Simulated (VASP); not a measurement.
Write the native input for VASP 6.6.1 that does the following.

* Task: single point
* Functional: PBEsol
* Dispersion: D3(BJ)
* Potentials or basis: VASP PAW PBE potentials, release 64 (S, Hf_pv)
* Cutoff: 400 eV
* k mesh: 12 × 12 × 1
* Occupations: gaussian, width 0.04 eV
* Spin: no spin polarisation
* Dipole correction: yes
* Further INCAR settings: ALGO = Normal; EDIFF = 1e-06; NBANDS = 18; NELMDL = -8

The structure of HfS2 lies in POSCAR:

```
HfS2
1.0
    3.5068484569      0.0000000000      0.0000000000
   -1.7534242285      3.0370198509      0.0000000000
    0.0000000000      0.0000000000     24.7000000000
S Hf
2 1
Direct
    0.6666666667      0.3333333333      0.5832983872
    0.0000000000      0.0000000000      0.7032659035
    0.3333333333      0.6666666667      0.6431784332
```

One way to write it, as run:

INCAR

```
SYSTEM = HfS2
PREC = Accurate ; ENCUT = 400
EDIFF = 1E-6 ; ISMEAR = 0
SIGMA = 0.04 ; LREAL = .False.
LASPH = .True. ; NELM = 120
ALGO = Normal ; ISIF = 2
LWAVE = .False. ; LCHARG = .False.
LDIPOL = .True. ; IDIPOL = 3
DIPOL = 0.5 0.5 0.643 ; GGA = PS
IVDW = 12 ; NBANDS = 18
GGA_COMPAT = .False. ; NELMDL = -8
```

KPOINTS

```
regular mesh
0
Gamma
  12 12 1
  0 0 0
```

Potentials or basis: VASP PAW PBE potentials, release 64 (S, Hf_pv).

Launch:

```console
$ cat potpaw_PBE.64/S/POTCAR potpaw_PBE.64/Hf_pv/POTCAR > POTCAR
$ mpirun -np 1 vasp_std > vasp.out
```

Results of the run:

```
Largest force              : 0.051 eV/Å
Band gap on the k mesh     : 0.78 eV (least direct gap 1.86 eV)
Dispersion energy per atom : -0.197 eV
```

Caveat: semilocal functionals underestimate gaps, and a narrow one can read as zero; the PAW data sets were made with another functional, which shifts forces and pressure a little; spin-orbit coupling is left out, which moves the levels of the heavy elements.

It used 110 s of CPU time on 1 thread of Intel Xeon 8481C (shared host).
